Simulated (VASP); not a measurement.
Ga2PdS2, 5 atoms in the cell. Symmetry: P4/mmm, No. 123, tetragonal system. Conventional cell: a = 3.770 Å, b = 3.770 Å, c = 8.319 Å, α = 90.00°, β = 90.00°, γ = 90.00°. Within 2.3 Å of Ga (site symmetry 4mm) lie 1 S at 1.75 Å. Within 3.2 Å of Pd (site symmetry 4/mmm) lie 2 Ga at 2.41 Å. Within 2.3 Å of S (site symmetry 4/mmm) lie 2 Ga at 1.75 Å. Within 3.5 Å of S (site symmetry 4/mmm) lie 4 S at 2.67 Å and 8 Ga at 3.19 Å. The cell was generated, and may not be a known phase.

```yaml
Program: VASP 6.6.1
Task: relaxation of cell and atoms
Functional: PBE
Potentials_or_basis: VASP PAW PBE potentials, release 64 (Ga_d, Pd, S)
Cutoff: 500 eV
k_mesh: 3 × 3 × 2
Occupations: gaussian, width 0.15 eV
Spin: no spin polarisation
Dipole_correction: no
Further_INCAR_settings: ALGO = Normal; EDIFF = 1e-07; IBRION = 2; EDIFFG = -0.08; NSW = 36; ISIF = 3
```

Potentials or basis: VASP PAW PBE potentials, release 64 (Ga_d, Pd, S).

The run is started by

```console
$ cat potpaw_PBE.64/Ga_d/POTCAR potpaw_PBE.64/Pd/POTCAR potpaw_PBE.64/S/POTCAR > POTCAR
$ mpirun -np 1 vasp_std > vasp.out
```

Hardware: 1 thread of Intel Xeon 8481C (shared host).

Q: Estimate the wall time of this run.

A: It took 4.7 min on 1 thread of Intel Xeon 8481C, on a shared host, peak memory 0.23 GiB. Counts: scf iterations 195, k points 6, ion steps 16.
